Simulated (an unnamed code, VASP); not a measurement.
One calculation of Se, two programs

```xyz
2
Lattice="-2.9169 2.9169 1.5912 2.9169 -2.9169 1.5912 2.9169 2.9169 -1.5912" Properties=species:S:1:pos:R:3 pbc="T T T"
Se    0.0000    0.0000    0.0000
Se    0.0000    2.9169    0.7956
```

Alike in both runs: task relaxation of cell and atoms; functional r2SCAN; k mesh 6 × 6 × 6; occupations gaussian, width 0.1 eV; no spin polarisation.

|  | VASP | unnamed code |
| --- | --- | --- |
| version | VASP 6.6.1 | unnamed code |
| potentials or method | VASP PAW PBE potentials, release 64 (Se) | scalar-relativistic, plane waves, PAW |
| plane-wave cutoff (eV) | 600 | 500 |
| valence electrons in the cell | 12 | 32 |

|  | VASP | unnamed code | unnamed code less VASP |
| --- | --- | --- | --- |
| gap on the k mesh at the Fermi level, each at its own relaxed structure (eV) | none | none | - |
| relaxed volume (Å³/atom) | 22.55 | 22.52 | -0.026 |
| relaxed length of the cell vector where the two differ most in proportion (Å) | 4.109 | 4.112 | +0.0030 |

VASP's potentials were made for PBE, not for r2SCAN. A gap of «none» marks a metal or a gap that the smearing closes. VASP's potentials hold 12 valence electrons a cell and the unnamed code's 32, so a difference there can come from the potentials and not from the codes.

The k mesh is coarse, so the values compare programs but aren't converged. Noted on VASP's run: the volume moved by over 15 %.
